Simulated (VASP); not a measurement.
A run of VASP 6.6.1:

File INCAR:

```
SYSTEM = Li2O
ALGO = Normal ; EDIFF = 1E-6
ENCUT = 750 ; GGA = PE
GGA_COMPAT = .False. ; ISIF = 2
ISMEAR = 0 ; LASPH = .True.
LCHARG = .False. ; LREAL = .False.
LWAVE = .False. ; NBANDS = 13
NELM = 120 ; PREC = Accurate
SIGMA = 0.017
```

KPOINTS

```
k-points
0
Gamma
  10 10 10
  0 0 0
```

File POSCAR:

```
Li2O
1.0
    0.0000000000      2.3268543819      2.3268543819
    2.3268543819      0.0000000000      2.3268543819
    2.3268543819      2.3268543819      0.0000000000
O Li
1 2
Direct
    0.0000000000      0.0000000000      0.0000000000
    0.2500000000      0.2500000000      0.2500000000
    0.7500000000      0.7500000000      0.7500000000
```

Potentials or basis: VASP PAW PBE potentials, release 64 (O, Li_sv).

Launch:

```sh
$ cat potpaw_PBE.64/O/POTCAR potpaw_PBE.64/Li_sv/POTCAR > POTCAR
$ mpirun -np 1 vasp_std > vasp.out
```

Hardware: 1 thread of Intel Xeon 8259CL, with other jobs on the host.

**Question.** How long does it take, and how much memory?

**Answer.** Run time: 45 s on 1 thread of Intel Xeon 8259CL (shared host), peak memory 0.17 GiB. Counts: scf iterations 13, k points 47.
